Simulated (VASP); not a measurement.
Write the native input for VASP 6.6.1 that does the following.

```yaml
Task: single point
Functional: PBE
Potentials_or_basis: VASP PAW PBE potentials, release 64 (Ti_sv, H)
Cutoff: 520 eV
k_mesh: 2 × 2 × 2
Occupations: methfessel-paxton, width 0.1 eV
Spin: no spin polarisation
Dipole_correction: no
Further_INCAR_settings: LREAL = Auto; ALGO = Normal; EDIFF = 1e-06; NBANDS = 240
```

The structure of Ti36H (a cell with a defect) lies in POSCAR:

```
Ti36H
1.0
    8.8180724700      0.0000000900      0.0000000000
   -4.4090363100      7.6366747300      0.0000000000
    0.0000000000      0.0000000000      9.2970418600
Ti H
36 1
Direct
    0.1056648333      0.2189290561      0.1258642284
    0.2185869490      0.1036248116      0.3756922957
    0.1127653115      0.2222514445      0.6259929865
    0.2232783639      0.1111011022      0.8763468125
    0.1108385046      0.5563256444      0.1251517437
    0.2203442131      0.4466416472      0.3754844877
    0.1105904357      0.5545015520      0.6265291786
    0.2225734311      0.4441486773      0.8759610984
    0.1109096017      0.8859223719      0.1245208979
    0.2220499291      0.7772155015      0.3777805944
    0.1109736632      0.8877776296      0.6274249474
    0.2228644606      0.7766443105      0.8760969481
    0.4479323408      0.2199933897      0.1265741316
    0.5570164433      0.1099136705      0.3767997448
    0.4441489270      0.2215984077      0.6253139534
    0.5558490856      0.1109279863      0.8748156804
    0.4483592873      0.5616333170      0.1255463854
    0.5615950115      0.4478263211      0.3762489244
    0.4445296941      0.5557341526      0.6259939546
    0.5550841764      0.4434475829      0.8754140427
    0.4453698027      0.8891292611      0.1239880402
    0.5567939133      0.7796672191      0.3766213009
    0.4452028020      0.8887963937      0.6250532253
    0.5573588045      0.7789777829      0.8747082268
    0.7779390787      0.2207718660      0.1242263956
    0.8878987005      0.1108714133      0.3775993540
    0.7780203329      0.2225773638      0.6254370032
    0.8886091990      0.1102572716      0.8742850815
    0.7793119239      0.5559169508      0.1245987721
    0.8889581268      0.4447963335      0.3772141777
    0.7792132464      0.5556957812      0.6273952605
    0.8895214600      0.4440811007      0.8770150896
    0.7785986036      0.8899667945      0.1248468080
    0.8900975868      0.7767443461      0.3772454780
    0.7784355096      0.8881212268      0.6246052333
    0.8888450760      0.7778054101      0.8768263199
    0.3338853742      0.3332881208      0.2507794452
```

These files were run (other wordings do the same):

INCAR

```
PREC = Accurate
ENCUT = 520
EDIFF = 1E-6
ISMEAR = 1
SIGMA = 0.1
LREAL = Auto
LASPH = T
NELM = 60
ALGO = Normal
ISIF = 2
LWAVE = F
LCHARG = F
GGA = PE
NBANDS = 240
LUSENCCL = F
```

KPOINTS

```
regular mesh
0
Gamma
  2 2 2
```

Potentials or basis: VASP PAW PBE potentials, release 64 (Ti_sv, H).

The run is started by

```bash
$ cat potpaw_PBE.64/Ti_sv/POTCAR potpaw_PBE.64/H/POTCAR > POTCAR
$ mpirun -np 1 vasp_std > vasp.out
```

Results of the run:

The pressure is 0.0 GPa. The largest force is 0.024 eV/Å. The band gap on the k mesh is zero (an odd number of electrons rules out a gap without spin polarisation).

Caveat: the k points lie up to 0.41 Å⁻¹ apart, too coarse for converged energies and pressures of a metal.

Wall time 7.9 min on 1 × NVIDIA H100 80GB with 1 thread of AMD EPYC 7R13 Processor (Zen 3), with other jobs on the host, peak memory 2 GiB.
